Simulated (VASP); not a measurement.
A run of VASP 6.6.1 is set up as follows.

The input POSCAR:

```
BP
1.0
    3.2056407233      0.0000000000      0.0000000000
   -1.6028203617      2.7761663018      0.0000000000
    0.0000000000      0.0000000000     16.0000000000
B P
1 1
Direct
    0.3333333333      0.6666666667      0.5000000000
    0.6666666667      0.3333333333      0.5000000000
```

File INCAR.step1:

```
ALGO = Normal
DIPOL = 0.5 0.5 0.500
EDIFF = 1E-5
ENCUT = 420
GGA = PE
GGA_COMPAT = False
IDIPOL = 3
ISIF = 2
ISMEAR = 0
LASPH = True
LDIPOL = True
LREAL = False
LWAVE = True
NBANDS = 11
NELM = 120
NELMDL = -8
PREC = Accurate
SIGMA = 0.03
```

Contents of INCAR.step2:

```
AEXX = 0.25
ALGO = Normal
DIPOL = 0.5 0.5 0.500
EDIFF = 1E-6
ENCUT = 420
GGA = PE
GGA_COMPAT = False
IDIPOL = 3
ISIF = 2
ISMEAR = 0
ISTART = 1
LASPH = True
LCHARG = True
LDIPOL = True
LELF = True
LHFCALC = True
LREAL = False
LVACPOTAV = True
LVHAR = True
LWAVE = False
NBANDS = 11
NELM = 120
PREC = Accurate
PRECFOCK = Normal
SIGMA = 0.03
```

Contents of KPOINTS:

```
k-points
0
Gamma
  6 6 1
```

Potentials or basis: VASP PAW PBE potentials, release 64 (B, P).

The run is started by

```console
$ cat potpaw_PBE.64/B/POTCAR potpaw_PBE.64/P/POTCAR > POTCAR
$ cp INCAR.step1 INCAR
$ mpirun -np 1 vasp_std > vasp.out
$ cp INCAR.step2 INCAR
$ mpirun -np 1 vasp_std > vasp.out
```

**Question.** What does it give for the band gap on the k mesh?

**Answer.** 2.02 eV.

Cost: the PBE0 single point behind this (2 atoms in its input) took 99 s (wall time) on one MPI rank of AMD EPYC 7R43 (Zen 3). The host was shared, so the time is rough.
